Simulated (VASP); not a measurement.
CsAs2, 3 atoms in the cell. The structure is cubic, space group Fm-3m (No. 225). The conventional cell has a = 7.300 Å, b = 7.300 Å, c = 7.300 Å, α = 90.00°, β = 90.00°, γ = 90.00°. Within 4.2 Å of Cs (site symmetry m-3m) lie 8 As at 3.16 Å. Within 4.2 Å of As (site symmetry -43m) lie 4 Cs at 3.16 Å and 6 As at 3.65 Å. The cell was generated, and may not be a known phase.

```yaml
Program: VASP 6.6.1
Task: relaxation of cell and atoms
Functional: PBE
Potentials_or_basis: VASP PAW PBE potentials, release 64 (Cs_sv, As)
Cutoff: 500 eV
k_mesh: 4 × 4 × 4
Occupations: gaussian, width 0.1 eV
Spin: no spin polarisation
Dipole_correction: no
Further_INCAR_settings: ALGO = Normal; EDIFF = 1e-07; IBRION = 2; EDIFFG = -0.04; NSW = 90; ISIF = 3
```

Potentials or basis: VASP PAW PBE potentials, release 64 (Cs_sv, As).

The run is started by

```sh
$ cat potpaw_PBE.64/Cs_sv/POTCAR potpaw_PBE.64/As/POTCAR > POTCAR
$ mpirun -np 1 vasp_std > vasp.out
```

Hardware: 1 thread of Intel Xeon 8481C, on a shared host.

Question: How long does it take, and how much memory?

Answer: Run time: 110 s on 1 thread of Intel Xeon 8481C, with other jobs on the host, peak memory 0.24 GiB. Counts: scf iterations 38, k points 8, ion steps 3.
